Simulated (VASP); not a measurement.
# P in VASP: further runs, part 2 of 2

VASP 6.6.1. Earlier steps stand in the parts before.

### 3 Relaxation of cell and atoms, PBE

This run uses another cell than the first one, of 17.06 Å³/atom.

File INCAR:

```
PREC = Accurate ; ENCUT = 500
EDIFF = 1E-7 ; ISMEAR = 0
SIGMA = 0.1 ; LREAL = F
LASPH = T ; NELM = 120
ALGO = Normal ; ISIF = 3
LWAVE = F ; LCHARG = F
GGA = PE ; IBRION = 2
NSW = 100 ; EDIFFG = -0.01
GGA_COMPAT = F ; NELMIN = 4
```

File KPOINTS:

```
Automatic mesh
0
Gamma
  14 14 14
```

File POSCAR:

```
P
1.0
   -2.3388557013      2.3388557013      2.3388557013
    2.3388557013     -2.3388557013      2.3388557013
    2.3388557013      2.3388557013     -2.3388557013
P
3
Direct
    0.0000000000      0.5000000000      0.5000000000
    0.5000000000      0.0000000000      0.5000000000
    0.5000000000      0.5000000000      0.0000000000
```

Potentials or basis: VASP PAW PBE potentials, release 64 (P).

Run with:

```sh
cat potpaw_PBE.64/P/POTCAR > POTCAR
mpirun -np 1 vasp_std > vasp.out
```

OUTCAR:

```text
PREC = Accurate
   ENCUT = 500
   EDIFF = 1E-7
   ISMEAR = 0
   LREAL = F
   LASPH = T
   NELM = 120
   ISIF = 3
   GGA = PE
   IBRION = 2
   NSW = 100
   EDIFFG = -0.01
   NELMIN = 4

 ion  position               nearest neighbor table
   1  0.000  0.500  0.500-   2 2.34   3 2.34   3 2.34   2 2.34
   2  0.500  0.000  0.500-   1 2.34   3 2.34   3 2.34   1 2.34
   3  0.500  0.500  0.000-   1 2.34   2 2.34   2 2.34   1 2.34

  LATTYP: Found a body centered cubic cell.
 ALAT       =     4.6777114026

  Lattice vectors:

 A1 = (  -2.3388557013,   2.3388557013,   2.3388557013)
 A2 = (   2.3388557013,  -2.3388557013,   2.3388557013)
 A3 = (   2.3388557013,   2.3388557013,  -2.3388557013)

Analysis of symmetry for initial positions (statically):
=====================================================================
 Subroutine PRICEL returns:
 Original cell was already a primitive cell.

 Routine SETGRP: Setting up the symmetry group for a
 body centered cubic supercell.

 Subroutine GETGRP returns: Found 48 space group operations
 (whereof 48 operations were pure point group operations)
 out of a pool of 48 trial point group operations.

The static configuration has the point symmetry O_h .

Analysis of symmetry for dynamics (positions and initial velocities):
=====================================================================
 Subroutine PRICEL returns:
 Original cell was already a primitive cell.

 Routine SETGRP: Setting up the symmetry group for a
 body centered cubic supercell.

 Subroutine GETGRP returns: Found 48 space group operations
 (whereof 48 operations were pure point group operations)
 out of a pool of 48 trial point group operations.

The dynamic configuration has the point symmetry O_h .

 Subroutine INISYM returns: Found 48 space group operations
 (whereof 48 operations are pure point group operations),
 and found     1 'primitive' translations

----------------------------------------------------------------------------------------

                                     Primitive cell

  volume of cell :      51.1765

  direct lattice vectors                    reciprocal lattice vectors
    -2.338855701  2.338855701  2.338855701     0.000000000  0.213779756  0.213779756
     2.338855701 -2.338855701  2.338855701     0.213779756  0.000000000  0.213779756
     2.338855701  2.338855701 -2.338855701     0.213779756  0.213779756  0.000000000

  length of vectors
     4.051016906  4.051016906  4.051016906     0.302330230  0.302330230  0.302330230

  position of ions in fractional coordinates (direct lattice)
     0.000000000  0.500000000  0.500000000
     0.500000000  0.000000000  0.500000000
     0.500000000  0.500000000  0.000000000

  ion indices of the primitive-cell ions
   primitive index   ion index
                 1           1
                 2           2
                 3           3

----------------------------------------------------------------------------------------

 KPOINTS: Automatic mesh

Automatic generation of k-mesh.
 Grid dimensions read from file:
 generate k-points for:   14   14   14
[... 48 lines left out ...]
   total plane-waves  NPLWV =  27000
   dimension x,y,z NGX =    30 NGY =   30 NGZ =   30
   dimension x,y,z NGXF=    60 NGYF=   60 NGZF=   60
   ions per type =               3
   NGX,Y,Z   is equivalent  to a cutoff of  12.31, 12.31, 12.31 a.u.
   NGXF,Y,Z  is equivalent  to a cutoff of  24.62, 24.62, 24.62 a.u.
 SYSTEM =  unknown system
   PREC   = accura    normal or accurate (medium, high low for compatibility)
   ISTART =      0    job   : 0-new  1-cont  2-samecut
   ICHARG =      2    charge: 1-file 2-atom 10-const
   ISPIN  =      1    spin polarized calculation?
   LNONCOLLINEAR =      F non collinear calculations
   LSORBIT =      F    spin-orbit coupling
   LASPH  =      T    aspherical Exc in radial PAW
   ENCUT  =  500.0 eV  36.75 Ry    6.06 a.u.   7.39  7.39  7.39*2*pi/ulx,y,z
   NELM   =    120;   NELMIN=  4; NELMDL= -5     # of ELM steps
   EDIFF  = 0.1E-06   stopping-criterion for ELM
   LREAL  =      F    real-space projection
   EDIFFG = -.1E-01   stopping-criterion for IOM
   NSW    =    100    number of steps for IOM
   IBRION =      2    ionic relax: 0-MD 1-quasi-New 2-CG
   NFREE  =      1    steps in history (QN), initial steepest desc. (CG)
   ISIF   =      3    stress and relaxation
   ISYM   =      2    0-nonsym 1-usesym 2-fastsym
   POTIM  = 0.5000    time-step for ionic-motion
   TEBEG  =    0.0;   TEEND  =   0.0 temperature during run
   PSTRESS=    0.0 pullay stress
   NELECT =      15.0000    total number of electrons
   NUPDOWN=      -1.0000    fix difference up-down
   EMIN   =  10.00;   EMAX   =-10.00  energy-range for DOS
   EFERMI =   0.00;   METHOD = LEGACY
   ISMEAR =     0;   SIGMA  =   0.10  broadening in eV -4-tet -1-fermi 0-gaus
   EFERMI_NEDOS =   21; number of points for ismear=-14 and -15
   IALGO  =     38    algorithm
   IMIX   =      4    mixing-type and parameters
     AMIX     =   0.40;   BMIX     =  1.00
     AMIX_MAG =   1.60;   BMIX_MAG =  1.00
  volume/ion in A,a.u.               =      17.06       115.12
  Fermi-wavevector in a.u.,A,eV,Ry     =   1.087465  2.055010 16.089970  1.182579
  Thomas-Fermi vector in A             =   2.223625
   LORBIT       =      0    0 simple, 1 ext, 2 COOP (PROOUT), +10 PAW based schemes
   GGA     = PE    functional components
   LHFCALC =     F    Hartree Fock is set to
   AEXX    =    0.0000 exact exchange contribution
   IVDW    =     0    specifies the selected vdW correction
   LEPSILON=     F    determine dielectric tensor
   LRPA    =     F    only Hartree local field effects (RPA)
 conjugate gradient relaxation of ions
 non-spin polarized calculation
 Gauss-broadening in eV      SIGMA  =   0.10
  energy-cutoff  :      500.00
  volume of cell :       51.18
 maximum number of plane-waves:      1316
 NGX is ok and might be reduce to    30

--------------------------------------- Ionic step        1  -------------------------------------------

 number of electron      14.9999997 magnetization

 Free energy of the ion-electron system (eV)
  ---------------------------------------------------
  ext. energy  EPLUGINS =         0.00000000
  ---------------------------------------------------
  free energy    TOTEN  =       -14.08366980 eV

  energy without entropy =      -14.07548285  energy(sigma->0) =      -14.07957633

------------------------ aborting loop because EDIFF is reached ----------------------------------------

  FORCE on cell =-STRESS in cart. coord.  units (eV):
  Direction    XX          YY          ZZ          XY          YZ          ZX
  --------------------------------------------------------------------------------------
  -------------------------------------------------------------------------------------
  Total       -0.1536562     -0.1536562     -0.1536562      0.0000000      0.0000000      0.0000000
  in kB       -4.8105034     -4.8105034     -4.8105034      0.0000000      0.0000000      0.0000000
  external PRESSURE =      -4.8105034 kB  Pullay stress =       0.0000000 kB
[... 61 lines left out ...]
--------------------------------------- Ionic step        3  -------------------------------------------

 number of electron      14.9999998 magnetization

 Free energy of the ion-electron system (eV)
  ---------------------------------------------------
  ext. energy  EPLUGINS =         0.00000000
  ---------------------------------------------------
  free energy    TOTEN  =       -14.08413381 eV

  energy without entropy =      -14.07589389  energy(sigma->0) =      -14.08001385

 E-fermi :   7.3134     XC(G=0): -10.5351

 val. band max:        7.3071543055   @ k =   0.2143   0.2143   0.0000
 cond. band min:       7.3819795209   @ k =   0.1429   0.0714   0.0714
 fundamental gap:      0.0748252155
 Fermi energy:         7.3133824948

 k-point     1 :       0.0000    0.0000    0.0000
  band No.  band energies     occupation
      1      -8.2063      2.00000
      2       1.1741      2.00000
      3       1.1741      2.00000
      4       2.1197      2.00000
      5       2.1197      2.00000
      6       2.1197      2.00000
      7       6.8205      2.00000
      8       6.8205      2.00000
      9       6.8205      2.00000
     10      10.0833      0.00000
     11      10.0833      0.00000
[... 309 lines left out ...]
 k-point    24 :       0.3571    0.2857    0.0000
  band No.  band energies     occupation
      1      -5.2934      2.00000
      2      -4.8120      2.00000
      3      -2.5601      2.00000
      4       3.0235      2.00000
      5       3.4868      2.00000
      6       4.1166      2.00000
      7       6.9775      2.00000
      8       8.0169      0.00000
      9       8.7335      0.00000
     10       9.4556      0.00000
     11      12.1953      0.00000

 [... further k-points ...]
[... 5 lines left out ...]
  --------------------------------------------------------------------------------------
  -------------------------------------------------------------------------------------
  Total        0.0006156      0.0006156      0.0006156     -0.0000000      0.0000000      0.0000000
  in kB        0.0193885      0.0193885      0.0193885     -0.0000000      0.0000000      0.0000000
  external PRESSURE =       0.0193885 kB  Pullay stress =       0.0000000 kB
[... 18 lines left out ...]
  FREE ENERGIE OF THE ION-ELECTRON SYSTEM (eV)
  ---------------------------------------------------
  free  energy   TOTEN  =       -14.0841338119 eV

  energy  without entropy=      -14.0758938887  energy(sigma->0) =      -14.08001385

 reached required accuracy - stopping structural energy minimisation
```

It took 61 s on 1 thread of Intel Xeon 8481C, shared host; peak memory 0.19 GiB.

Results:

```
Free energy                           : -14.0841 eV
Relaxed volume                        : 16.96 Å³/atom
Relaxed cell                          : a = 4.043 Å, b = 4.043 Å, c = 4.043 Å, α = 109.47°, β = 109.47°, γ = 109.47°
Space group after relaxing (to 0.1 Å) : Im-3m (No. 229)
Energy gained by relaxing             : 0.2 meV/atom
Ionic steps                           : 3
Pressure after relaxing               : 0.0 GPa
Band gap on the k mesh                : zero (an odd number of electrons rules out a gap without spin polarisation)
```

The path:
```csv
step,energy change (eV),largest force (eV/Å),pressure (GPa),volume (Å³)
1,0.0000,0.0000,-0.48,51.18
2,-0.0004,0.0000,0.12,50.80
3,-0.0005,0.0000,0.00,50.87
```

Final structure:
```yaml
crystal:
  lattice:
    - [-2.33418, 2.33418, 2.33418]
    - [2.33418, -2.33418, 2.33418]
    - [2.33418, 2.33418, -2.33418]
  atoms:
    - { symbol: P, position: [0.00000, 0.50000, 0.50000] }
    - { symbol: P, position: [0.50000, 0.00000, 0.50000] }
    - { symbol: P, position: [0.50000, 0.50000, 0.00000] }
```

Caveat: an odd number of electrons without spin polarisation forces a metal; a magnetic or distorted state may lie lower.

### 4 Single point, PBE

File INCAR:

```
SYSTEM = P
PREC = Accurate
ENCUT = 500
EDIFF = 1E-6
ISMEAR = 0
SIGMA = 0.1
LREAL = .FALSE.
LASPH = .TRUE.
NELM = 120
ALGO = Normal
ISIF = 2
LWAVE = .FALSE.
LCHARG = .FALSE.
GGA = PE
NBANDS = 14
GGA_COMPAT = .FALSE.
```

File KPOINTS:

```
regular mesh
0
G
  14 14 14
  0 0 0
```

File POSCAR:

```
P
1.0
   -2.3363776196      2.3363776196      2.3363776196
    2.3363776196     -2.3363776196      2.3363776196
    2.3363776196      2.3363776196     -2.3363776196
P
3
Direct
    0.0000000000      0.5000000000      0.5000000000
    0.5000000000      0.0000000000      0.5000000000
    0.5000000000      0.5000000000      0.0000000000
```

Run with:

```sh
cat potpaw_PBE.64/P/POTCAR > POTCAR
mpirun -np 1 vasp_std > vasp.out
```

It took 50 s on 1 thread of Intel Xeon 8481C, shared host; peak memory 0.19 GiB.

Results (log left out):

* Free energy: -14.0840 eV
* Pressure: -0.2 GPa
* Band gap on the k mesh: zero (an odd number of electrons rules out a gap without spin polarisation)

Levels at points of the mesh, in eV from the Fermi level:
| k point | band 5 | band 6 | band 7 | band 8 | band 9 | band 10 | band 11 | band 12 |
| --- | --- | --- | --- | --- | --- | --- | --- | --- |
| (0.00, 0.00, 0.00) | -5.18 | -5.18 | -0.49 | -0.49 | -0.49 | 2.78 | 2.78 | 2.78 |
| (0.50, 0.00, 0.00) | -3.22 | -2.20 | -1.47 | 0.25 | 1.28 | 2.63 | 2.80 | 8.55 |
| (0.50, 0.50, 0.50) | -7.42 | -5.36 | 1.41 | 1.41 | 1.41 | 6.81 | 6.81 | 6.81 |

Caveat: an odd number of electrons without spin polarisation forces a metal; a magnetic or distorted state may lie lower.

### 5 Single point, PBE

This run uses another cell than the first one, of 17.06 Å³/atom.

File INCAR:

```
PREC = Accurate
ENCUT = 500
EDIFF = 1E-6
ISMEAR = 0
SIGMA = 0.1
LREAL = F
LASPH = T
NELM = 120
ALGO = Normal
ISIF = 2
LWAVE = F
LCHARG = F
GGA = PE
NBANDS = 14
GGA_COMPAT = F
```

File KPOINTS:

```
regular mesh
0
Gamma
  6 6 6
```

File POSCAR:

```
P
1.0
   -2.3356921292      2.3427868544      2.3380881202
    2.3356921292     -2.3427868544      2.3380881202
    2.3356921292      2.3427868544     -2.3380881202
P
3
Direct
    0.0000000000      0.5000000000      0.5000000000
    0.5000000000      0.0000000000      0.5000000000
    0.5000000000      0.5000000000      0.0000000000
```

Run with:

```sh
cat potpaw_PBE.64/P/POTCAR > POTCAR
mpirun -np 1 vasp_std > vasp.out
```

It took 14 s on 1 thread of Intel Xeon 8481C, shared host; peak memory 0.17 GiB.

Results (log left out):

| Item | Value |
| --- | --- |
| Free energy | -14.1087 eV |
| Pressure | -0.3 GPa |
| Band gap on the k mesh | zero (an odd number of electrons rules out a gap without spin polarisation) |

Stress tensor (GPa, compression positive):
```
-0.10  0.00  0.00
 0.00 -0.58  0.00
 0.00  0.00 -0.25
```

Levels at points of the mesh, in eV from the Fermi level:
```
           k point  band 4  band 5  band 6  band 7  band 8  band 9  band 10  band 11  band 12  band 13
(0.00, 0.00, 0.00)   -5.28   -5.27   -5.24   -0.59   -0.58   -0.58     2.70     2.70     2.71     4.82
(0.50, 0.00, 0.00)   -6.10   -3.29   -2.27   -1.57    0.14    1.17     2.51     2.70     8.45     8.72
(0.00, 0.50, 0.00)   -6.07   -3.31   -2.29   -1.55    0.17    1.19     2.54     2.70     8.46     8.71
(0.50, 0.50, 0.00)   -6.09   -3.30   -2.28   -1.56    0.15    1.18     2.52     2.70     8.45     8.72
(0.50, 0.50, 0.50)   -7.49   -7.49   -5.45    1.30    1.31    1.32     6.70     6.72     6.74     7.71
```

Caveat: an odd number of electrons without spin polarisation forces a metal; a magnetic or distorted state may lie lower.

### 6 Overview

| task | cell | k mesh | gap on the mesh (eV) | pressure (GPa) |
| --- | --- | --- | --- | --- |
| single point | a = 4.047 Å, angles 109.5°, 3 atoms | 14 × 14 × 14 | none | -0.2 |
| relaxation of cell and atoms | relaxed from a = 4.051 Å, angles 109.5°, 3 atoms | 14 × 14 × 14 | none | 0.0 |
| single point | a = 4.051 Å, angles 109.6, 109.3, 109.5°, 3 atoms | 6 × 6 × 6 | none | -0.3 |

Alike in all rows: level PBE; potentials or basis VASP PAW PBE potentials, release 64 (P); no spin polarisation; cutoff (eV) 500; smearing gaussian 0.1 eV.

Caveats: an odd number of electrons without spin polarisation forces a metal; a magnetic or distorted state may lie lower.

Absolute energies hang on the potentials; compare differences alone.

The gap in the log of VASP goes by the Fermi energy; the results here count the filled bands.